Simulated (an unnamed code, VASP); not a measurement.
# Zn3SnO3: VASP beside the unnamed code

```
Zn Sn O
1.0
     3.37021    0.00000    0.00000
    -1.68510    2.91869    0.00000
     0.00000    0.00000   11.07236
Zn Sn O
3 1 3
Cartesian
  1.6851 0.9729 8.7140
  0.0000 1.9458 0.0000
  1.6851 0.9729 2.3584
  0.0000 0.0000 5.5362
  0.0000 1.9458 8.6997
  1.6851 0.9729 0.0000
  0.0000 1.9458 2.3726
```

Alike in both runs: functional PBE; k mesh 12 × 12 × 4; occupations gaussian, width 0.1 eV; no spin polarisation.

The unnamed code relaxed the structure, and its values are those at the end. VASP's run is a single point on that final structure, the one shown.

```csv
,VASP,unnamed code
version,VASP 6.6.1,unnamed code
potentials or method,"VASP PAW PBE potentials, release 64 (Zn, Sn_d, O)","scalar-relativistic, plane waves, PAW"
plane-wave cutoff (eV),520,420
valence electrons in the cell,68,68
```

|  | VASP | unnamed code | unnamed code less VASP |
| --- | --- | --- | --- |
| gap on the k mesh at the Fermi level (eV) | none | none | - |
| pressure (GPa) | 0.6 | 0.0 | -0.64 |
| rms of the force components (eV/Å) | 0.007 | 0.001 | -0.0063 |

A gap of «none» marks a metal or a gap that the smearing closes.

How long it took:

|  | VASP | unnamed code |
| --- | --- | --- |
| wall time | not given | 7.6 min |
| run on | 1 core | 1 thread |
| processor | AMD EPYC 9R45 (Zen 5) | Intel Xeon at 2.5 GHz (Skylake/Cascade Lake) |
| launch command | `mpirun -np 1 vasp_std > vasp.out` | `dft run input.yaml --threads 1 --pin off --max-ram 2560MiB --backend cpu --events-out ev --progress --plain --runs-dir out` |

Each run was timed once on a shared host, so it is rough. The unnamed code's time covers its whole relaxation, of 9 steps. The unnamed code was a development build. These times show the scale of the cost.
